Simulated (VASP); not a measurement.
# MnS (Fm-3m) in VASP: a series of runs

The runs below take MnS through single point, with BLYP+D3(BJ).

All numbers are computed with VASP 6.6.1; they aren't measurements. Logs are shortened: lines on timing, memory, paths and dates and some standing lists are left out, and cuts for length are marked.

### 1 The cell of the first run

Symmetry: Fm-3m, No. 225, cubic system. The conventional cell has a = 4.982 Å, b = 4.982 Å, c = 4.982 Å, α = 90.00°, β = 90.00°, γ = 90.00°. Mn (site symmetry m-3m) has 6 S at 2.49 Å within 3.3 Å. S (site symmetry m-3m) has 6 Mn at 2.49 Å within 3.3 Å.

### 2 Single point, BLYP+D3(BJ), collinear spin, ferromagnetic start (15.46 Å³/atom)

Contents of INCAR:

```
SYSTEM = MnS
PREC     = Accurate       ! precision mode
ENCUT    = 500            ! plane-wave cutoff, eV
EDIFF    = 1E-6           ! SCF threshold, eV
ISMEAR   = 0              ! smearing method
SIGMA    = 0.05           ! smearing width, eV
LREAL    = .False.        ! projectors in reciprocal space
LASPH    = .True.         ! aspherical terms in the spheres
NELM     = 200            ! most SCF steps
ALGO     = Normal         ! electronic algorithm
ISIF     = 2              ! what is computed and relaxed
LWAVE    = .False.        ! write WAVECAR
LCHARG   = .True.         ! write CHGCAR
ISPIN    = 2              ! spin polarisation
MAGMOM   = 3.98 0         ! initial moments
LORBIT   = 11             ! projections on sites
LMAXMIX  = 4              ! l up to which the mixer works
GGA      = B5             ! functional
ALDAX    = 1.0          
AGGAX    = 1.0          
AGGAC    = 1.0          
ALDAC    = 0.0          
IVDW     = 12             ! dispersion correction
VDW_S6   = 1.0          
VDW_S8   = 2.6996       
VDW_A1   = 0.4298       
VDW_A2   = 4.2359       
LELF     = .True.         ! ELF
LVHAR    = .True.       
NBANDS   = 20             ! bands
GGA_COMPAT= .False.
```

Contents of KPOINTS:

```
Automatic mesh
0
Gamma
  8 8 8
  0 0 0
```

Contents of POSCAR:

```
MnS
1.0
    0.0000000000      2.4909217555      2.4909217555
    2.4909217555      0.0000000000      2.4909217555
    2.4909217555      2.4909217555      0.0000000000
Mn S
1 1
Direct
    0.0000000000      0.0000000000      0.0000000000
    0.5000000000      0.5000000000      0.5000000000
```

Potentials or basis: VASP PAW PBE potentials, release 64 (Mn_pv, S).

Started as:

```bash
$ cat potpaw_PBE.64/Mn_pv/POTCAR potpaw_PBE.64/S/POTCAR > POTCAR
$ mpirun -np 1 vasp_std > vasp.out
```

OUTCAR:

```text
SYSTEM = MnS
   PREC = Accurate
   ENCUT = 500
   EDIFF = 1E-6
   ISMEAR = 0
   LREAL = .False.
   LASPH = .True.
   NELM = 200
   ISIF = 2
   ISPIN = 2
   LORBIT = 11
   GGA = B5
   IVDW = 12
 IVDW          = 12

 ion  position               nearest neighbor table
   1  0.000  0.000  0.000-   2 2.49   2 2.49   2 2.49   2 2.49   2 2.49   2 2.49
   2  0.500  0.500  0.500-   1 2.49   1 2.49   1 2.49   1 2.49   1 2.49   1 2.49

  LATTYP: Found a face centered cubic cell.
 ALAT       =     4.9818435110

  Lattice vectors:

 A1 = (   0.0000000000,   2.4909217555,   2.4909217555)
 A2 = (   2.4909217555,   0.0000000000,   2.4909217555)
 A3 = (   2.4909217555,   2.4909217555,   0.0000000000)

Analysis of symmetry for initial positions (statically):
=====================================================================
 Subroutine PRICEL returns:
 Original cell was already a primitive cell.

 Routine SETGRP: Setting up the symmetry group for a
 face centered cubic supercell.

 Subroutine GETGRP returns: Found 48 space group operations
 (whereof 48 operations were pure point group operations)
 out of a pool of 48 trial point group operations.

The static configuration has the point symmetry O_h .

Analysis of symmetry for dynamics (positions and initial velocities):
=====================================================================
 Subroutine PRICEL returns:
 Original cell was already a primitive cell.

 Routine SETGRP: Setting up the symmetry group for a
 face centered cubic supercell.

 Subroutine GETGRP returns: Found 48 space group operations
 (whereof 48 operations were pure point group operations)
 out of a pool of 48 trial point group operations.

The dynamic configuration has the point symmetry O_h .

Analysis of structural, dynamic, and magnetic symmetry:
=====================================================================
 Subroutine PRICEL returns:
 Original cell was already a primitive cell.

 Routine SETGRP: Setting up the symmetry group for a
 face centered cubic supercell.

 Subroutine GETGRP returns: Found 48 space group operations
 (whereof 48 operations were pure point group operations)
 out of a pool of 48 trial point group operations.

The overall configuration has the point symmetry O_h .

 Subroutine INISYM returns: Found 48 space group operations
 (whereof 48 operations are pure point group operations),
 and found     1 'primitive' translations

----------------------------------------------------------------------------------------

                                     Primitive cell

  volume of cell :      30.9108

  direct lattice vectors                    reciprocal lattice vectors
     0.000000000  2.490921756  2.490921756    -0.200728906  0.200728906  0.200728906
     2.490921756  0.000000000  2.490921756     0.200728906 -0.200728906  0.200728906
     2.490921756  2.490921756  0.000000000     0.200728906  0.200728906 -0.200728906

  length of vectors
     3.522695329  3.522695329  3.522695329     0.347672664  0.347672664  0.347672664

  position of ions in fractional coordinates (direct lattice)
     0.000000000  0.000000000  0.000000000
     0.500000000  0.500000000  0.500000000

  ion indices of the primitive-cell ions
   primitive index   ion index
                 1           1
                 2           2

----------------------------------------------------------------------------------------

 KPOINTS: Automatic mesh

Automatic generation of k-mesh.
 Grid dimensions read from file:
 generate k-points for:    8    8    8

 Generating k-lattice:

  Cartesian coordinates                     Fractional coordinates (reciprocal lattice)
    -0.025091113  0.025091113  0.025091113     0.125000000  0.000000000  0.000000000
     0.025091113 -0.025091113  0.025091113     0.000000000  0.125000000  0.000000000
     0.025091113  0.025091113 -0.025091113     0.000000000  0.000000000  0.125000000

  Length of vectors
     0.043459083  0.043459083  0.043459083

  Shift w.r.t. Gamma in fractional coordinates (k-lattice)
     0.000000000  0.000000000  0.000000000

 Subroutine IBZKPT returns following result:
 ===========================================

 Found     29 irreducible k-points:

 Following reciprocal coordinates:
            Coordinates               Weight
  0.000000  0.000000  0.000000      1.000000
  0.125000  0.000000  0.000000      8.000000
  0.250000  0.000000  0.000000      8.000000
  0.375000  0.000000  0.000000      8.000000
  0.500000  0.000000  0.000000      4.000000
  0.125000  0.125000  0.000000      6.000000
[... 16 lines left out ...]
  0.500000  0.250000  0.125000     48.000000
 -0.375000  0.250000  0.125000     24.000000
 [... further k-points ...]
   k-points           NKPTS =     29   k-points in BZ     NKDIM =     29   number of bands    NBANDS=     20
   number of dos      NEDOS =    301   number of ions     NIONS =      2
   total plane-waves  NPLWV =  21952
   dimension x,y,z NGX =    28 NGY =   28 NGZ =   28
   dimension x,y,z NGXF=    56 NGYF=   56 NGZF=   56
   ions per type =               1   1
   NGX,Y,Z   is equivalent  to a cutoff of  13.21, 13.21, 13.21 a.u.
   NGXF,Y,Z  is equivalent  to a cutoff of  26.43, 26.43, 26.43 a.u.
 SYSTEM =  MnS
   PREC   = accura    normal or accurate (medium, high low for compatibility)
   ISTART =      0    job   : 0-new  1-cont  2-samecut
   ICHARG =      2    charge: 1-file 2-atom 10-const
   ISPIN  =      2    spin polarized calculation?
   LNONCOLLINEAR =      F non collinear calculations
   LSORBIT =      F    spin-orbit coupling
   LASPH  =      T    aspherical Exc in radial PAW
   ENCUT  =  500.0 eV  36.75 Ry    6.06 a.u.   6.42  6.42  6.42*2*pi/ulx,y,z
   NELM   =    200;   NELMIN=  2; NELMDL= -5     # of ELM steps
   EDIFF  = 0.1E-05   stopping-criterion for ELM
   LREAL  =      F    real-space projection
   EDIFFG = 0.1E-04   stopping-criterion for IOM
   NSW    =      0    number of steps for IOM
   IBRION =     -1    ionic relax: 0-MD 1-quasi-New 2-CG
   NFREE  =      0    steps in history (QN), initial steepest desc. (CG)
   ISIF   =      2    stress and relaxation
   ISYM   =      2    0-nonsym 1-usesym 2-fastsym
   POTIM  = 0.5000    time-step for ionic-motion
   TEBEG  =    0.0;   TEEND  =   0.0 temperature during run
   PSTRESS=    0.0 pullay stress
   NELECT =      19.0000    total number of electrons
   NUPDOWN=      -1.0000    fix difference up-down
   EMIN   =  10.00;   EMAX   =-10.00  energy-range for DOS
   EFERMI =   0.00;   METHOD = LEGACY
   ISMEAR =     0;   SIGMA  =   0.05  broadening in eV -4-tet -1-fermi 0-gaus
   EFERMI_NEDOS =   21; number of points for ismear=-14 and -15
   IALGO  =     38    algorithm
   IMIX   =      4    mixing-type and parameters
     AMIX     =   0.40;   BMIX     =  1.00
     AMIX_MAG =   1.60;   BMIX_MAG =  1.00
  volume/ion in A,a.u.               =      15.46       104.30
  Fermi-wavevector in a.u.,A,eV,Ry     =   1.391947  2.630398 26.361501  1.937516
  Thomas-Fermi vector in A             =   2.515737
   LORBIT       =     11    0 simple, 1 ext, 2 COOP (PROOUT), +10 PAW based schemes
   GGA     = B5    functional components
   LHFCALC =     F    Hartree Fock is set to
   AEXX    =    0.0000 exact exchange contribution
   IVDW    =    12    specifies the selected vdW correction
   LEPSILON=     F    determine dielectric tensor
   LRPA    =     F    only Hartree local field effects (RPA)
 spin polarized calculation
 Gauss-broadening in eV      SIGMA  =   0.05
  energy-cutoff  :      500.00
  volume of cell :       30.91
 maximum number of plane-waves:       817
 NGX is ok and might be reduce to    28

 number of electron      18.9999991 magnetization       4.0439606

 Free energy of the ion-electron system (eV)
  ---------------------------------------------------
  ext. energy  EPLUGINS =         0.00000000
  ---------------------------------------------------
  free energy    TOTEN  =       -12.39849283 eV

  energy without entropy =      -12.39625042  energy(sigma->0) =      -12.39737162

 E-fermi :   8.6324     XC(G=0): -10.7138

 val. band max:        8.5605682649   @ k =  -0.1250   0.1250   0.0000
 cond. band min:       8.6335579078   @ k =   0.1250   0.0000   0.0000
 fundamental gap:      0.0729896429
 Fermi energy:         8.6324292595

 spin component 1

 k-point     1 :       0.0000    0.0000    0.0000
  band No.  band energies     occupation
      1     -41.5729      1.00000
      2     -41.5729      1.00000
      3     -41.5729      1.00000
      4      -6.8776      1.00000
      5       5.3675      1.00000
      6       5.3675      1.00000
[... 12 lines left out ...]
     19      21.2275      0.00000
     20      22.4050      0.00000

 k-point     2 :       0.1250    0.0000    0.0000
  band No.  band energies     occupation
      1     -41.5754      1.00000
      2     -41.5733      1.00000
      3     -41.5733      1.00000
      4      -6.6925      1.00000
      5       4.7041      1.00000
      6       4.8324      1.00000
[... 12 lines left out ...]
     19      21.1523      0.00000
     20      22.9123      0.00000
[... 465 lines left out ...]
      3     -41.5762      1.00000
      4      -5.3485      1.00000
      5       1.8110      1.00000
      6       3.3404      1.00000
[... 12 lines left out ...]
     19      24.5796      0.00000
     20      25.6650      0.00000

 k-point    24 :      -0.3750    0.2500    0.1250
  band No.  band energies     occupation
      1     -41.5869      1.00000
      2     -41.5794      1.00000
      3     -41.5767      1.00000
      4      -5.1150      1.00000
      5       1.4999      1.00000
      6       3.0928      1.00000
[... 12 lines left out ...]
     19      24.4876      0.00000
     20      25.2854      0.00000

 [... further k-points ...]

 spin component 2

 k-point     1 :       0.0000    0.0000    0.0000
  band No.  band energies     occupation
      1     -37.7171      1.00000
      2     -37.7171      1.00000
      3     -37.7171      1.00000
      4      -6.6832      1.00000
      5       6.6757      1.00000
      6       6.6757      1.00000
[... 12 lines left out ...]
     19      22.1432      0.00000
     20      23.6085      0.00000

 k-point     2 :       0.1250    0.0000    0.0000
  band No.  band energies     occupation
      1     -37.7204      1.00000
      2     -37.7176      1.00000
      3     -37.7176      1.00000
      4      -6.5013      1.00000
      5       5.4914      1.00000
      6       6.0768      1.00000
[... 12 lines left out ...]
     19      21.4301      0.00000
     20      23.9174      0.00000
[... 465 lines left out ...]
      3     -37.7213      1.00000
      4      -5.1794      1.00000
      5       2.3068      1.00000
      6       4.0760      1.00000
[... 12 lines left out ...]
     19      25.4007      0.00000
     20      26.2506      0.00000

 k-point    24 :      -0.3750    0.2500    0.1250
  band No.  band energies     occupation
      1     -37.7356      1.00000
      2     -37.7255      1.00000
      3     -37.7220      1.00000
      4      -4.9508      1.00000
      5       1.9492      1.00000
      6       3.8103      1.00000
[... 12 lines left out ...]
     19      25.0164      0.00000
     20      25.8135      0.00000

 [... further k-points ...]

------------------------ aborting loop because EDIFF is reached ----------------------------------------

 Edisp (eV)   -1.44905

 E8    (eV) :    -1.0285

  FORCE on cell =-STRESS in cart. coord.  units (eV):
  Direction    XX          YY          ZZ          XY          YZ          ZX
  --------------------------------------------------------------------------------------
  -------------------------------------------------------------------------------------
  Total       4.27559     4.27559     4.27559     0.00000     0.00000    -0.00000
  in kB     221.61337   221.61337   221.61337     0.00000     0.00000    -0.00000
  external pressure =      221.61 kB  Pullay stress =        0.00 kB

 VOLUME and BASIS-vectors are now :
 -----------------------------------------------------------------------------
  energy-cutoff  :      500.00
  volume of cell :       30.91
      direct lattice vectors                 reciprocal lattice vectors
     0.000000000  2.490921756  2.490921756    -0.200728906  0.200728906  0.200728906
     2.490921756  0.000000000  2.490921756     0.200728906 -0.200728906  0.200728906
     2.490921756  2.490921756  0.000000000     0.200728906  0.200728906 -0.200728906

 POSITION                                       TOTAL-FORCE (eV/Angst)
 -----------------------------------------------------------------------------------
      0.00000      0.00000      0.00000         0.000000     -0.000000     -0.000000
      2.49092      2.49092      2.49092        -0.000000      0.000000      0.000000
 -----------------------------------------------------------------------------------
    total drift:                               -0.000000      0.000000      0.000000

  FREE ENERGIE OF THE ION-ELECTRON SYSTEM (eV)
  ---------------------------------------------------
  free  energy   TOTEN  =       -13.8475449496 eV

  energy  without entropy=      -13.8453025365  energy(sigma->0) =      -13.84642374

 total charge

# of ion       s       p       d       tot
------------------------------------------
    1        0.240   6.202   5.064  11.505
    2        1.340   2.446   0.000   3.786
--------------------------------------------------
tot          1.580   8.648   5.064  15.291

 magnetization (x)

# of ion       s       p       d       tot
------------------------------------------
    1        0.047   0.034   3.659   3.740
    2        0.026   0.046   0.000   0.072
--------------------------------------------------
tot          0.072   0.080   3.659   3.812
```

Run time: 75 s. Hardware: 1 thread of Intel Xeon 8481C, shared host; peak memory 0.19 GiB.

What came out:

```yaml
Free_energy: -13.8475 eV
Pressure: 22.2 GPa
Net_moment: 4.04 μB per cell
Site_moments: Mn +3.74; S +0.07 μB
Valence_electrons_inside_the_program's_atomic_spheres: Mn 11.51; S 3.79
Dispersion_energy_per_atom: -0.725 eV
```

Caveat: the cell stands under pressure; the PAW data sets were made with another functional, which shifts forces and pressure a little; a cell with one magnetic atom can't hold antiferromagnetic order, which such compounds often take; semilocal functionals often make such compounds metallic where correlation or magnetic order opens a gap, which also shifts bond lengths. With open d or f shells a metallic result of BLYP can be an artefact of self-interaction; +U or a hybrid may open a gap.

[end of part 1 of 2]
